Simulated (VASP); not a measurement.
# MnB5 (I4/mmm) in VASP: single point with PBE

Aim: the single point of MnB5 with PBE.

Program: VASP 6.6.1. These are calculated values, not measurements. Logs are shortened: lines on timing, memory, paths and dates and some standing lists are left out, and cuts for length are marked.

### Step 1. The cell of the first run

Symmetry: I4/mmm, No. 139, tetragonal system. Conventional cell: a = 4.717 Å, b = 4.717 Å, c = 4.759 Å, α = 90.00°, β = 90.00°, γ = 90.00°. Mn (site symmetry 4/mmm) has 18 B at 2.38 to 2.86 Å within 3.1 Å. Within 2.1 Å of B (site symmetry 4/mmm) lie 4 B at 1.59 Å. Within 2.1 Å of B (site symmetry m2m) lie 2 B at 1.55 to 1.59 Å.

The cell was generated, and may not be a known phase.

### Step 2. Single point, PBE, collinear spin, ferromagnetic start

File INCAR:

```
SYSTEM = MnB5
ALGO = Normal
EDIFF = 1E-6
ENCUT = 500
GGA = PE
GGA_COMPAT = .False.
ISIF = 2
ISMEAR = 0
ISPIN = 2
LASPH = .True.
LCHARG = .False.
LMAXMIX = 4
LORBIT = 11
LREAL = .False.
LWAVE = .False.
MAGMOM = 4 0 0 0 0 0
NBANDS = 27
NELM = 200
PREC = Accurate
SIGMA = 0.2
```

File KPOINTS:

```
k-points
0
Gamma
  5 5 5
  0 0 0
```

File POSCAR:

```
MnB5
1.0
   -2.3587189258      2.3587189258      2.3797451969
    2.3587189258     -2.3587189258      2.3797451969
    2.3587189258      2.3587189258     -2.3797451969
Mn B
1 5
Direct
    0.0000000000      0.0000000000      0.0000000000
    0.5000000000      0.5000000000      0.0000000000
    0.5000000000      0.8359878495      0.3359878495
    0.5000000000      0.1640121505      0.6640121505
    0.1640121505      0.5000000000      0.6640121505
    0.8359878495      0.5000000000      0.3359878495
```

Potentials or basis: VASP PAW PBE potentials, release 64 (Mn_pv, B).

Command:

```bash
> cat potpaw_PBE.64/Mn_pv/POTCAR potpaw_PBE.64/B/POTCAR > POTCAR
> mpirun -np 1 vasp_std > vasp.out
```

OUTCAR:

```text
SYSTEM = MnB5
   EDIFF = 1E-6
   ENCUT = 500
   GGA = PE
   ISIF = 2
   ISMEAR = 0
   ISPIN = 2
   LASPH = .True.
   LORBIT = 11
   LREAL = .False.
   NELM = 200
   PREC = Accurate

 ion  position               nearest neighbor table
   1  0.000  0.000  0.000-   2 2.38   2 2.38   4 2.48   3 2.48   6 2.48   5 2.48   6 2.48   4 2.48
                             3 2.48   5 2.48
   2  0.500  0.500  0.000-   3 1.59   4 1.59   5 1.59   6 1.59   1 2.38   1 2.38
   3  0.500  0.836  0.336-   4 1.55   2 1.59   1 2.48   1 2.48
   4  0.500  0.164  0.664-   3 1.55   2 1.59   1 2.48   1 2.48
   5  0.164  0.500  0.664-   6 1.55   2 1.59   1 2.48   1 2.48
   6  0.836  0.500  0.336-   5 1.55   2 1.59   1 2.48   1 2.48

  LATTYP: Found a body centered tetragonal cell.
 ALAT       =     4.7174378516
 C/A-ratio  =     1.0089142758

  Lattice vectors:

 A1 = (  -2.3587189258,   2.3587189258,   2.3797451969)
 A2 = (   2.3587189258,  -2.3587189258,   2.3797451969)
 A3 = (   2.3587189258,   2.3587189258,  -2.3797451969)

Analysis of symmetry for initial positions (statically):
=====================================================================
 Subroutine PRICEL returns:
 Original cell was already a primitive cell.

 Routine SETGRP: Setting up the symmetry group for a
 body centered tetragonal supercell.

 Subroutine GETGRP returns: Found 16 space group operations
 (whereof 16 operations were pure point group operations)
 out of a pool of 16 trial point group operations.

The static configuration has the point symmetry D_4h.

Analysis of symmetry for dynamics (positions and initial velocities):
=====================================================================
 Subroutine PRICEL returns:
 Original cell was already a primitive cell.

 Routine SETGRP: Setting up the symmetry group for a
 body centered tetragonal supercell.

 Subroutine GETGRP returns: Found 16 space group operations
 (whereof 16 operations were pure point group operations)
 out of a pool of 16 trial point group operations.

The dynamic configuration has the point symmetry D_4h.

Analysis of structural, dynamic, and magnetic symmetry:
=====================================================================
 Subroutine PRICEL returns:
 Original cell was already a primitive cell.

 Routine SETGRP: Setting up the symmetry group for a
 body centered tetragonal supercell.

 Subroutine GETGRP returns: Found 16 space group operations
 (whereof 16 operations were pure point group operations)
 out of a pool of 16 trial point group operations.

The overall configuration has the point symmetry D_4h.

 Subroutine INISYM returns: Found 16 space group operations
 (whereof 16 operations are pure point group operations),
 and found     1 'primitive' translations

----------------------------------------------------------------------------------------

                                     Primitive cell

  volume of cell :      52.9594

  direct lattice vectors                    reciprocal lattice vectors
    -2.358718926  2.358718926  2.379745197     0.000000000  0.211979475  0.210106528
     2.358718926 -2.358718926  2.379745197     0.211979475  0.000000000  0.210106528
     2.358718926  2.358718926 -2.379745197     0.211979475  0.211979475  0.000000000

  length of vectors
     4.097596508  4.097596508  4.097596508     0.298462813  0.298462813  0.299784249

  position of ions in fractional coordinates (direct lattice)
     0.000000000  0.000000000  0.000000000
     0.500000000  0.500000000  0.000000000
     0.500000000  0.835987850  0.335987850
     0.500000000  0.164012150  0.664012150
     0.164012150  0.500000000  0.664012150
     0.835987850  0.500000000  0.335987850

  ion indices of the primitive-cell ions
   primitive index   ion index
                 1           1
                 2           2
                 3           3
                 4           4
                 5           5
                 6           6
[... 30 lines left out ...]
  0.200000  0.000000 -0.000000      8.000000
  0.400000 -0.000000  0.000000      8.000000
  0.200000  0.200000  0.000000      8.000000
  0.400000  0.200000  0.000000     16.000000
 -0.400000  0.200000 -0.000000     16.000000
[... 10 lines left out ...]
 -0.400000  0.400000  0.400000      4.000000
 -0.400000 -0.400000  0.400000      2.000000
   k-points           NKPTS =     18   k-points in BZ     NKDIM =     18   number of bands    NBANDS=     27
   number of dos      NEDOS =    301   number of ions     NIONS =      6
   total plane-waves  NPLWV =  27000
   dimension x,y,z NGX =    30 NGY =   30 NGZ =   30
   dimension x,y,z NGXF=    60 NGYF=   60 NGZF=   60
   ions per type =               1   5
   NGX,Y,Z   is equivalent  to a cutoff of  12.17, 12.17, 12.17 a.u.
   NGXF,Y,Z  is equivalent  to a cutoff of  24.34, 24.34, 24.34 a.u.
 SYSTEM =  MnB5
   PREC   = accura    normal or accurate (medium, high low for compatibility)
   ISTART =      0    job   : 0-new  1-cont  2-samecut
   ICHARG =      2    charge: 1-file 2-atom 10-const
   ISPIN  =      2    spin polarized calculation?
   LNONCOLLINEAR =      F non collinear calculations
   LSORBIT =      F    spin-orbit coupling
   LASPH  =      T    aspherical Exc in radial PAW
   ENCUT  =  500.0 eV  36.75 Ry    6.06 a.u.   7.47  7.47  7.47*2*pi/ulx,y,z
   NELM   =    200;   NELMIN=  2; NELMDL= -5     # of ELM steps
   EDIFF  = 0.1E-05   stopping-criterion for ELM
   LREAL  =      F    real-space projection
   EDIFFG = 0.1E-04   stopping-criterion for IOM
   NSW    =      0    number of steps for IOM
   IBRION =     -1    ionic relax: 0-MD 1-quasi-New 2-CG
   NFREE  =      0    steps in history (QN), initial steepest desc. (CG)
   ISIF   =      2    stress and relaxation
   ISYM   =      2    0-nonsym 1-usesym 2-fastsym
   POTIM  = 0.5000    time-step for ionic-motion
   TEBEG  =    0.0;   TEEND  =   0.0 temperature during run
   PSTRESS=    0.0 pullay stress
   NELECT =      28.0000    total number of electrons
   NUPDOWN=      -1.0000    fix difference up-down
   EMIN   =  10.00;   EMAX   =-10.00  energy-range for DOS
   EFERMI =   0.00;   METHOD = LEGACY
   ISMEAR =     0;   SIGMA  =   0.20  broadening in eV -4-tet -1-fermi 0-gaus
   EFERMI_NEDOS =   21; number of points for ismear=-14 and -15
   IALGO  =     38    algorithm
   IMIX   =      4    mixing-type and parameters
     AMIX     =   0.40;   BMIX     =  1.00
     AMIX_MAG =   1.60;   BMIX_MAG =  1.00
  volume/ion in A,a.u.               =       8.83        59.56
  Fermi-wavevector in a.u.,A,eV,Ry     =   1.323772  2.501567 23.842477  1.752373
  Thomas-Fermi vector in A             =   2.453356
   LORBIT       =     11    0 simple, 1 ext, 2 COOP (PROOUT), +10 PAW based schemes
   GGA     = PE    functional components
   LHFCALC =     F    Hartree Fock is set to
   AEXX    =    0.0000 exact exchange contribution
   IVDW    =     0    specifies the selected vdW correction
   LEPSILON=     F    determine dielectric tensor
   LRPA    =     F    only Hartree local field effects (RPA)
 spin polarized calculation
 Gauss-broadening in eV      SIGMA  =   0.20
  energy-cutoff  :      500.00
  volume of cell :       52.96
 maximum number of plane-waves:      1385
 NGX is ok and might be reduce to    30

 number of electron      28.0000022 magnetization       0.0022031

 number of electron      28.0000022 magnetization      -0.0003043

 Free energy of the ion-electron system (eV)
  ---------------------------------------------------
  ext. energy  EPLUGINS =         0.00000000
  ---------------------------------------------------
  free energy    TOTEN  =       -37.83001453 eV

  energy without entropy =      -37.77873473  energy(sigma->0) =      -37.80437463

 E-fermi :   6.4011     XC(G=0): -11.7242

 val. band max:        6.3796206388   @ k =  -0.2000  -0.2000   0.2000
 cond. band min:       6.4422533238   @ k =  -0.4000  -0.4000   0.4000
 fundamental gap:      0.0626326850
 Fermi energy:         6.4010957065

 spin component 1

 k-point     1 :       0.0000    0.0000    0.0000
  band No.  band energies     occupation
      1     -41.5374      1.00000
      2     -41.1606      1.00000
      3     -41.1606      1.00000
      4      -7.6551      1.00000
      5      -1.4401      1.00000
      6      -0.3263      1.00000
[... 511 lines left out ...]
     25      15.7142      0.00000
     26      16.3923      0.00000
 Fermi energy:         6.4010957065

 spin component 2

 k-point     1 :       0.0000    0.0000    0.0000
  band No.  band energies     occupation
      1     -41.5372      1.00000
      2     -41.1606      1.00000
      3     -41.1606      1.00000
      4      -7.6552      1.00000
      5      -1.4401      1.00000
      6      -0.3262      1.00000
[... 511 lines left out ...]
     25      15.7142      0.00000
     26      16.3923      0.00000
 [bands above 26 left out]

------------------------ aborting loop because EDIFF is reached ----------------------------------------

  FORCE on cell =-STRESS in cart. coord.  units (eV):
  Direction    XX          YY          ZZ          XY          YZ          ZX
  --------------------------------------------------------------------------------------
  -------------------------------------------------------------------------------------
  Total       -2.5467171     -2.5467171     -4.9005626      0.0000000     -0.0000000      0.0000000
  in kB      -77.0457097    -77.0457097   -148.2564818      0.0000000     -0.0000000      0.0000000
  external PRESSURE =    -100.7826337 kB  Pullay stress =       0.0000000 kB

 VOLUME and BASIS-vectors are now :
 -----------------------------------------------------------------------------
  energy-cutoff  :      500.00
  volume of cell :       52.96
      direct lattice vectors                 reciprocal lattice vectors
    -2.358718926  2.358718926  2.379745197     0.000000000  0.211979475  0.210106528
     2.358718926 -2.358718926  2.379745197     0.211979475  0.000000000  0.210106528
     2.358718926  2.358718926 -2.379745197     0.211979475  0.211979475  0.000000000

 POSITION                                       TOTAL-FORCE (eV/Angst)
 -----------------------------------------------------------------------------------
      0.00000      0.00000      0.00000         0.000000      0.000000     -0.000000
      0.00000      0.00000      2.37975        -0.000000      0.000000      0.000000
      1.58500      0.00000      2.37975        -0.635760      0.000000      0.000000
      0.77372      2.35872      0.00000         0.635760      0.000000     -0.000000
      2.35872      0.77372      0.00000        -0.000000      0.635760     -0.000000
      0.00000      1.58500      2.37975         0.000000     -0.635760      0.000000
 -----------------------------------------------------------------------------------
    total drift:                                0.000000     -0.000000     -0.000000

  FREE ENERGIE OF THE ION-ELECTRON SYSTEM (eV)
  ---------------------------------------------------
  free  energy   TOTEN  =       -37.8300145279 eV

  energy  without entropy=      -37.7787347325  energy(sigma->0) =      -37.80437463

 total charge

# of ion       s       p       d       tot
------------------------------------------
    1        0.225   6.201   5.157  11.583
    2        0.751   1.640   0.000   2.391
    3        0.714   1.151   0.000   1.865
    4        0.714   1.151   0.000   1.865
    5        0.714   1.151   0.000   1.865
    6        0.714   1.151   0.000   1.865
--------------------------------------------------
tot          3.831  12.446   5.157  21.434

 magnetization (x)

# of ion       s       p       d       tot
------------------------------------------
    1       -0.000  -0.000  -0.000  -0.000
    2        0.000  -0.000   0.000  -0.000
    3        0.000   0.000   0.000   0.000
    4        0.000   0.000   0.000   0.000
    5        0.000   0.000   0.000   0.000
    6        0.000   0.000   0.000   0.000
--------------------------------------------------
tot          0.000   0.000  -0.000   0.000
```

It took 3.7 min on 1 thread of Intel Xeon 8481C, shared host; peak memory 0.2 GiB.

What came out:

- Free energy: -37.8300 eV
- Pressure: -10.1 GPa
- Largest force: 0.636 eV/Å
- Band gap on the k mesh: zero (filled and empty bands overlap)
- Net moment: 0.00 μB per cell
- Valence electrons inside the program's atomic spheres: Mn 11.58; B 2.39, 1.86 (each value once)

Forces in eV/Å, atoms in the order of the input:
```
Mn   0.000  0.000  0.000
B    0.000  0.000  0.000
B   -0.636  0.000  0.000
B    0.636  0.000  0.000
B    0.000  0.636  0.000
B    0.000 -0.636  0.000
```

Caveat: the k points lie up to 0.38 Å⁻¹ apart, too coarse for converged energies and pressures of a metal; the moments typed at the start vanished in this run.

The gap in the log of VASP goes by the Fermi energy; the results here count the filled bands.